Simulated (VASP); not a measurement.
Wanted: the native input for a VASP 6.6.1 run.

- Task: single point
- Functional: PBE
- Dispersion: D3(BJ)
- Potentials or basis: VASP PAW PBE potentials, release 64 (Si)
- Cutoff: 400 eV
- k mesh: 15 × 15 × 1
- Occupations: gaussian, width 0.1 eV
- Spin: no spin polarisation
- Dipole correction: yes
- Further INCAR settings: ALGO = Normal; EDIFF = 1e-06; NBANDS = 11; NELMDL = -8

The structure of Si lies in POSCAR:

```
Si
1.0
    3.9160000000      0.0000000000      0.0000000000
   -1.9580000000      3.3913554812      0.0000000000
    0.0000000000      0.0000000000     28.0000000000
Si
2
Direct
    0.3333333333      0.6666666667      0.5178571429
    0.6666666667      0.3333333333      0.4821428571
```

One way to write it, as run:

INCAR

```
SYSTEM = Si
  ALGO = Normal
  DIPOL = 0.5 0.5 0.500
  EDIFF = 1E-6
  ENCUT = 400
  GGA = PE
  GGA_COMPAT = .FALSE.
  IDIPOL = 3
  ISIF = 2
  ISMEAR = 0
  IVDW = 12
  LASPH = .TRUE.
  LCHARG = .FALSE.
  LDIPOL = .TRUE.
  LREAL = .FALSE.
  LWAVE = .FALSE.
  NBANDS = 11
  NELM = 120
  NELMDL = -8
  PREC = Accurate
  SIGMA = 0.1
```

KPOINTS

```
k-points
0
G
  15 15 1
  0 0 0
```

Potentials or basis: VASP PAW PBE potentials, release 64 (Si).

The run is started by

```console
$ cat potpaw_PBE.64/Si/POTCAR > POTCAR
$ mpirun -np 1 vasp_std > vasp.out
```

Results of the run:

```
Largest force              : 2.190 eV/Å
Band gap on the k mesh     : zero (bands 4 and 5 overlap by 0.43 eV)
Dispersion energy per atom : -0.184 eV
```

Run time: 2.4 min on 1 thread of Intel(R) Xeon(R) Processor (Emerald Rapids), on a shared host, peak memory 0.4 GiB.
